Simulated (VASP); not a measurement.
# InSbO2 (P6_3/mmc) in VASP: relaxation of cell and atoms with PBE

Aim: the relaxation of cell and atoms of InSbO2 with PBE.

Everything below comes from runs of VASP 6.6.1. Logs are shortened: lines on timing, memory, paths and dates and some standing lists are left out, and cuts for length are marked.

### Step 1. The cell of the first run

Symmetry: P6_3/mmc, No. 194, hexagonal system. Conventional cell: a = 3.339 Å, b = 3.339 Å, c = 13.586 Å, α = 90.00°, β = 90.00°, γ = 120.00°. In (site symmetry -3m) has 6 O at 2.22 Å within 2.9 Å. Sb (site symmetry -6m2) has 2 O at 2.30 Å within 3.0 Å. O (site symmetry 3m) has 3 In at 2.22 Å and 1 Sb at 2.30 Å and 3 O at 2.93 Å within 3.0 Å.

The cell was built from a structure type or drawn by symmetry, and may not be a known phase.

### Step 2. Relaxation of cell and atoms, PBE

INCAR reads:

```
PREC     = Accurate       # precision mode
ENCUT    = 600            # plane-wave cutoff, eV
EDIFF    = 1E-7           # SCF threshold, eV
ISMEAR   = 0              # smearing method
SIGMA    = 0.1            # smearing width, eV
LREAL    = False          # projectors in reciprocal space
LASPH    = True           # aspherical terms in the spheres
NELM     = 120            # most SCF steps
ALGO     = Normal         # electronic algorithm
ISIF     = 3              # what is computed and relaxed
LWAVE    = False          # write WAVECAR
LCHARG   = False          # write CHGCAR
GGA      = PE             # functional
IBRION   = 2              # ionic algorithm
NSW      = 100            # ionic steps
EDIFFG   = -0.01          # ionic threshold
GGA_COMPAT= False        
NELMIN   = 4
```

KPOINTS reads:

```
Automatic mesh
0
Gamma
  12 12 4
```

POSCAR reads:

```
InSbO2
1.0
    3.3389003693      0.0000000000      0.0000000000
   -1.6694501847      2.8915725406      0.0000000000
    0.0000000000      0.0000000000     13.5855756919
In Sb O
2 2 4
Direct
    0.0000000000      0.0000000000      0.0000000000
    0.0000000000      0.0000000000      0.5000000000
    0.3333333333      0.6666666667      0.2500000000
    0.6666666667      0.3333333333      0.7500000000
    0.3333333333      0.6666666667      0.0810633130
    0.6666666667      0.3333333333      0.5810633130
    0.3333333333      0.6666666667      0.4189366870
    0.6666666667      0.3333333333      0.9189366870
```

Potentials or basis: VASP PAW PBE potentials, release 64 (In_d, Sb, O).

Started as:

```
$ cat potpaw_PBE.64/In_d/POTCAR potpaw_PBE.64/Sb/POTCAR potpaw_PBE.64/O/POTCAR > POTCAR
$ mpirun -np 1 vasp_std > vasp.out
```

OUTCAR:

```text
PREC = Accurate
   ENCUT = 600
   EDIFF = 1E-7
   ISMEAR = 0
   LREAL = False
   LASPH = True
   NELM = 120
   ISIF = 3
   GGA = PE
   IBRION = 2
   NSW = 100
   EDIFFG = -0.01
   NELMIN = 4

 ion  position               nearest neighbor table
   1  0.000  0.000  0.000-   5 2.22   8 2.22   8 2.22   5 2.22   8 2.22   5 2.22
   2  0.000  0.000  0.500-   6 2.22   7 2.22   6 2.22   7 2.22   6 2.22   7 2.22
   3  0.333  0.667  0.250-   5 2.30   7 2.30
   4  0.667  0.333  0.750-   6 2.30   8 2.30
   5  0.333  0.667  0.081-   1 2.22   1 2.22   1 2.22   3 2.30
   6  0.667  0.333  0.581-   2 2.22   2 2.22   2 2.22   4 2.30
   7  0.333  0.667  0.419-   2 2.22   2 2.22   2 2.22   3 2.30
   8  0.667  0.333  0.919-   1 2.22   1 2.22   1 2.22   4 2.30

  LATTYP: Found a hexagonal cell.
 ALAT       =     3.3389003693
 C/A-ratio  =     4.0688772318

  Lattice vectors:

 A1 = (   3.3389003693,   0.0000000000,   0.0000000000)
 A2 = (  -1.6694501847,   2.8915725406,   0.0000000000)
 A3 = (   0.0000000000,   0.0000000000,  13.5855756919)

Analysis of symmetry for initial positions (statically):
=====================================================================
 Subroutine PRICEL returns:
 Original cell was already a primitive cell.

 Routine SETGRP: Setting up the symmetry group for a
 hexagonal supercell.

 Subroutine GETGRP returns: Found 24 space group operations
 (whereof 12 operations were pure point group operations)
 out of a pool of 24 trial point group operations.

The static configuration has the point symmetry D_3d.
 The point group associated with its full space group is D_6h.

Analysis of symmetry for dynamics (positions and initial velocities):
=====================================================================
 Subroutine PRICEL returns:
 Original cell was already a primitive cell.

 Routine SETGRP: Setting up the symmetry group for a
 hexagonal supercell.

 Subroutine GETGRP returns: Found 24 space group operations
 (whereof 12 operations were pure point group operations)
 out of a pool of 24 trial point group operations.

The dynamic configuration has the point symmetry D_3d.
 The point group associated with its full space group is D_6h.

 Subroutine INISYM returns: Found 24 space group operations
 (whereof 12 operations are pure point group operations),
 and found     1 'primitive' translations

----------------------------------------------------------------------------------------

                                     Primitive cell

  volume of cell :     131.1643

  direct lattice vectors                    reciprocal lattice vectors
     3.338900369  0.000000000  0.000000000     0.299499802  0.172916291  0.000000000
    -1.669450185  2.891572541  0.000000000     0.000000000  0.345832583  0.000000000
     0.000000000  0.000000000 13.585575692     0.000000000  0.000000000  0.073607481

  length of vectors
     3.338900369  3.338900369 13.585575692     0.345832583  0.345832583  0.073607481

  position of ions in fractional coordinates (direct lattice)
     0.000000000  0.000000000  0.000000000
     0.000000000  0.000000000  0.500000000
     0.333333333  0.666666667  0.250000000
     0.666666667  0.333333333  0.750000000
     0.333333333  0.666666667  0.081063313
     0.666666667  0.333333333  0.581063313
     0.333333333  0.666666667  0.418936687
     0.666666667  0.333333333  0.918936687

  ion indices of the primitive-cell ions
   primitive index   ion index
                 1           1
                 2           2
                 3           3
                 4           4
                 5           5
                 6           6
                 7           7
                 8           8

----------------------------------------------------------------------------------------

 KPOINTS: Automatic mesh

Automatic generation of k-mesh.
 Grid dimensions read from file:
 generate k-points for:   12   12    4

 Generating k-lattice:

  Cartesian coordinates                     Fractional coordinates (reciprocal lattice)
     0.024958317  0.014409691  0.000000000     0.083333333  0.000000000  0.000000000
     0.000000000  0.028819382  0.000000000     0.000000000  0.083333333  0.000000000
     0.000000000  0.000000000  0.018401870     0.000000000  0.000000000  0.250000000

  Length of vectors
     0.028819382  0.028819382  0.018401870

  Shift w.r.t. Gamma in fractional coordinates (k-lattice)
     0.000000000  0.000000000  0.000000000

 Subroutine IBZKPT returns following result:
 ===========================================

 Found     57 irreducible k-points:

 Following reciprocal coordinates:
            Coordinates               Weight
  0.000000  0.000000  0.000000      1.000000
  0.083333  0.000000  0.000000      6.000000
  0.166667  0.000000  0.000000      6.000000
  0.250000  0.000000  0.000000      6.000000
  0.333333  0.000000  0.000000      6.000000
  0.416667  0.000000  0.000000      6.000000
[... 16 lines left out ...]
  0.250000  0.000000  0.250000     12.000000
  0.333333  0.000000  0.250000     12.000000
 [... further k-points ...]
   k-points           NKPTS =     57   k-points in BZ     NKDIM =     57   number of bands    NBANDS=     36
   number of dos      NEDOS =    301   number of ions     NIONS =      8
   total plane-waves  NPLWV =  87808
   dimension x,y,z NGX =    28 NGY =   28 NGZ =  112
   dimension x,y,z NGXF=    56 NGYF=   56 NGZF=  224
   ions per type =               2   2   4
   NGX,Y,Z   is equivalent  to a cutoff of  13.94, 13.94, 13.71 a.u.
   NGXF,Y,Z  is equivalent  to a cutoff of  27.88, 27.88, 27.41 a.u.
 SYSTEM =  unknown system
   PREC   = accura    normal or accurate (medium, high low for compatibility)
   ISTART =      0    job   : 0-new  1-cont  2-samecut
   ICHARG =      2    charge: 1-file 2-atom 10-const
   ISPIN  =      1    spin polarized calculation?
   LNONCOLLINEAR =      F non collinear calculations
   LSORBIT =      F    spin-orbit coupling
   LASPH  =      T    aspherical Exc in radial PAW
   ENCUT  =  600.0 eV  44.10 Ry    6.64 a.u.   6.67  6.67 27.13*2*pi/ulx,y,z
   NELM   =    120;   NELMIN=  4; NELMDL= -5     # of ELM steps
   EDIFF  = 0.1E-06   stopping-criterion for ELM
   LREAL  =      F    real-space projection
   EDIFFG = -.1E-01   stopping-criterion for IOM
   NSW    =    100    number of steps for IOM
   IBRION =      2    ionic relax: 0-MD 1-quasi-New 2-CG
   NFREE  =      1    steps in history (QN), initial steepest desc. (CG)
   ISIF   =      3    stress and relaxation
   ISYM   =      2    0-nonsym 1-usesym 2-fastsym
   POTIM  = 0.5000    time-step for ionic-motion
   TEBEG  =    0.0;   TEEND  =   0.0 temperature during run
   PSTRESS=    0.0 pullay stress
   NELECT =      60.0000    total number of electrons
   NUPDOWN=      -1.0000    fix difference up-down
   EMIN   =  10.00;   EMAX   =-10.00  energy-range for DOS
   EFERMI =   0.00;   METHOD = LEGACY
   ISMEAR =     0;   SIGMA  =   0.10  broadening in eV -4-tet -1-fermi 0-gaus
   EFERMI_NEDOS =   21; number of points for ismear=-14 and -15
   IALGO  =     38    algorithm
   IMIX   =      4    mixing-type and parameters
     AMIX     =   0.40;   BMIX     =  1.00
     AMIX_MAG =   1.60;   BMIX_MAG =  1.00
  volume/ion in A,a.u.               =      16.40       110.64
  Fermi-wavevector in a.u.,A,eV,Ry     =   1.261402  2.383703 21.648693  1.591134
  Thomas-Fermi vector in A             =   2.394863
   LORBIT       =      0    0 simple, 1 ext, 2 COOP (PROOUT), +10 PAW based schemes
   GGA     = PE    functional components
   LHFCALC =     F    Hartree Fock is set to
   AEXX    =    0.0000 exact exchange contribution
   IVDW    =     0    specifies the selected vdW correction
   LEPSILON=     F    determine dielectric tensor
   LRPA    =     F    only Hartree local field effects (RPA)
 conjugate gradient relaxation of ions
 non-spin polarized calculation
 Gauss-broadening in eV      SIGMA  =   0.10
  energy-cutoff  :      600.00
  volume of cell :      131.16
 maximum number of plane-waves:      4434
 NGX is ok and might be reduce to    28
   NGX = 13   NGY = 13   NGZ = 55

--------------------------------------- Ionic step        1  -------------------------------------------

 number of electron      59.9999989 magnetization

 Free energy of the ion-electron system (eV)
  ---------------------------------------------------
  ext. energy  EPLUGINS =         0.00000000
  ---------------------------------------------------
  free energy    TOTEN  =       -42.66826511 eV

  energy without entropy =      -42.65605507  energy(sigma->0) =      -42.66216009

------------------------ aborting loop because EDIFF is reached ----------------------------------------

  FORCE on cell =-STRESS in cart. coord.  units (eV):
  Direction    XX          YY          ZZ          XY          YZ          ZX
  --------------------------------------------------------------------------------------
  -------------------------------------------------------------------------------------
  Total        1.2035444      1.2035444      0.5853109     -0.0000000      0.0000000      0.0000000
  in kB       14.7013464     14.7013464      7.1495980     -0.0000000      0.0000000      0.0000000
  external PRESSURE =      12.1840969 kB  Pullay stress =       0.0000000 kB
[... 195 lines left out ...]
  energy  without entropy=      -42.6681419827  energy(sigma->0) =      -42.67369145

--------------------------------------- Ionic step        6  -------------------------------------------

 number of electron      60.0000000 magnetization

 Free energy of the ion-electron system (eV)
  ---------------------------------------------------
  ext. energy  EPLUGINS =         0.00000000
  ---------------------------------------------------
  free energy    TOTEN  =       -42.67947998 eV

  energy without entropy =      -42.66840480  energy(sigma->0) =      -42.67394239

 E-fermi :   7.5049     XC(G=0): -10.4352

 val. band max:        7.4827211664   @ k =   0.4167   0.1667   0.0000
 cond. band min:       7.5738374324   @ k =   0.3333   0.1667   0.2500
 fundamental gap:      0.0911162660
 Fermi energy:         7.5048723269

 k-point     1 :       0.0000    0.0000    0.0000
  band No.  band energies     occupation
      1     -12.2364      2.00000
      2     -12.2042      2.00000
      3     -11.3047      2.00000
      4     -11.2487      2.00000
      5      -7.3304      2.00000
      6      -7.3304      2.00000
[... 925 lines left out ...]
     35      10.6086      0.00000
     36      11.3026      0.00000

 [... further k-points ...]

------------------------ aborting loop because EDIFF is reached ----------------------------------------

  FORCE on cell =-STRESS in cart. coord.  units (eV):
  Direction    XX          YY          ZZ          XY          YZ          ZX
  --------------------------------------------------------------------------------------
  -------------------------------------------------------------------------------------
  Total       -0.0312638     -0.0312638      0.0705727      0.0000000      0.0000000      0.0000000
  in kB       -0.3784781     -0.3784781      0.8543487      0.0000000      0.0000000      0.0000000
  external PRESSURE =       0.0324642 kB  Pullay stress =       0.0000000 kB
[... 23 lines left out ...]
  FREE ENERGIE OF THE ION-ELECTRON SYSTEM (eV)
  ---------------------------------------------------
  free  energy   TOTEN  =       -42.6794799807 eV

  energy  without entropy=      -42.6684047957  energy(sigma->0) =      -42.67394239

 reached required accuracy - stopping structural energy minimisation
```

It took 13 min on 1 thread of Intel Xeon 6975P-C (Granite Rapids), shared host; peak memory 0.49 GiB.

Results:

* Free energy: -42.6795 eV
* Relaxed volume: 16.54 Å³/atom
* Relaxed cell: a = 3.351 Å, b = 3.351 Å, c = 13.609 Å, α = 90.00°, β = 90.00°, γ = 120.00°
* Space group after relaxing (to 0.1 Å): P6_3/mmc (No. 194)
* Energy gained by relaxing: 1.4 meV/atom
* Ionic steps: 6
* Pressure after relaxing: 0.0 GPa
* Band gap on the k mesh: zero (bands 30 and 31 overlap by 3.63 eV)

Forces in eV/Å, atoms in the order of the input:
```
In   0.000  0.000  0.000
In   0.000  0.000  0.000
Sb   0.000  0.000  0.000
Sb   0.000  0.000  0.000
O    0.000  0.000  0.002
O    0.000  0.000  0.002
O    0.000  0.000 -0.002
O    0.000  0.000 -0.002
```

The path:
```tsv
step	energy change (eV)	largest force (eV/Å)	pressure (GPa)	volume (Å³)
1	0.0000	0.2347	1.22	131.16
2	-0.0074	0.0022	-0.96	133.54
3	-0.0099	0.0778	-0.25	132.74
4	-0.0110	0.0207	-0.02	132.42
5	-0.0110	0.0119	0.02	132.37
6	-0.0112	0.0025	0.00	132.35
```

Final structure:
```xyz
8
Lattice="3.3510 0.0000 0.0000 -1.6755 2.9021 0.0000 0.0000 0.0000 13.6090" Properties=species:S:1:pos:R:3 pbc="T T T"
In    0.0000    0.0000   13.6090
In    0.0000    0.0000    6.8045
Sb    0.0000    1.9347    3.4022
Sb    1.6755    0.9674   10.2067
O     0.0000    1.9347    1.1169
O     1.6755    0.9674    7.9214
O     0.0000    1.9347    5.6876
O     1.6755    0.9674   12.4921
```

Caveat: spin-orbit coupling is left out, which moves the levels of the heavy elements.
